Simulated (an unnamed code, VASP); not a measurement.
**Two plane-wave programs on Si7Ge**

INCAR

```
PREC = Accurate ; ENCUT = 520
EDIFF = 1E-7 ; ISMEAR = 0
SIGMA = 0.03 ; LREAL = False
LASPH = True ; NELM = 100
ALGO = Normal ; ISIF = 2
LWAVE = False ; LCHARG = True
GGA = PS ; LELF = True
LVHAR = True ; NBANDS = 31
```

File KPOINTS:

```
Automatic mesh
0
Gamma
  6 6 6
```

The input POSCAR:

```
Si7Ge
1.0
    5.4591768144      0.0000000000      0.0000000000
    0.0000000000      5.4591768144      0.0000000000
    0.0000000000      0.0000000000      5.4591768144
Si Ge
7 1
Direct
    0.2525976817      0.2525976817      0.2732051842
    0.0000000000      0.5000000000      0.5206075025
    0.5000000000      0.5000000000      0.0206075025
    0.5000000000      0.0000000000      0.5206075025
    0.7474023183      0.2525976817      0.7680098208
    0.7474023183      0.7474023183      0.2732051842
    0.2525976817      0.7474023183      0.7680098208
    0.0000000000      0.0000000000      0.0000000000
```

Input for the unnamed code:

```yaml
crystal:
  lattice:
    - [5.4591768144, 0.0, 0.0]
    - [0.0, 5.4591768144, 0.0]
    - [0.0, 0.0, 5.4591768144]
  atoms:
    - { symbol: Si, position: [0.2525976817, 0.2525976817, 0.2732051842] }
    - { symbol: Si, position: [0.0, 0.5, 0.5206075025] }
    - { symbol: Si, position: [0.5, 0.5, 0.0206075025] }
    - { symbol: Si, position: [0.5, 0.0, 0.5206075025] }
    - { symbol: Si, position: [0.7474023183, 0.2525976817, 0.7680098208] }
    - { symbol: Si, position: [0.7474023183, 0.7474023183, 0.2732051842] }
    - { symbol: Si, position: [0.2525976817, 0.7474023183, 0.7680098208] }
    - { symbol: Ge, position: [0.0, 0.0, 0.0] }
basis:
  ecutwfc: 420
kpoints:
  mp_grid: { grid: [6, 6, 6] }
hamiltonian:
  xc: pbesol
scf:
  occupations: { method: gaussian, width: 0.03 }
output:
  forces: true
  stress: true
  eigenvalues: true
  write_density: true
  write_potential: true
  elf: true
  volumetric_format: npy
```

Change from the starting cell: all Si atoms moved +0.113 Å, as atom 1 along Cartesian [0 0 1].

Alike in both runs: task single point; functional PBEsol; k mesh 6 × 6 × 6; occupations gaussian, width 0.03 eV; no spin polarisation.

|  | VASP | unnamed code |
| --- | --- | --- |
| version | VASP 6.6.1 | unnamed code |
| potentials or method | VASP PAW PBE potentials, release 64 (Si, Ge_d) | scalar-relativistic, plane waves, PAW |
| plane-wave cutoff (eV) | 520 | 420 |
| valence electrons in the cell | 42 | 42 |

```csv
,VASP,unnamed code,unnamed code less VASP
gap on the k mesh at the Fermi level (eV),0.17,0.17,+0.005
least direct gap on the mesh (eV),0.17,0.17,+0.005
pressure (GPa),0.2,0.1,-0.07
"traceless stress, the component that is largest in VASP (GPa)",-1.11,-1.11,-0.006
rms of the force components (eV/Å),0.358,0.358,+0.0009
```

VASP's potentials were made for PBE, not for PBEsol. Atom by atom the forces differ by 0.004 eV/Å (rms over components).

Cost of the runs:

|  | unnamed code | VASP |
| --- | --- | --- |
| wall time | 6.8 s | not given |
| run on | 2 threads | 1 core |
| processor | Intel Xeon 6975P-C (Granite Rapids) | AMD EPYC 9R14 (Zen 4) |
| launch command | `dft run input.yaml --threads 2 --pin off --max-ram 5120MiB --backend cpu --events-out ev --progress --plain --runs-dir out` | `mpirun -np 1 vasp_std > vasp.out` |

Each run was timed once on a shared host, so it is rough. A time includes anything else that the run computed. The unnamed code was a development build. These times show the scale of the cost.
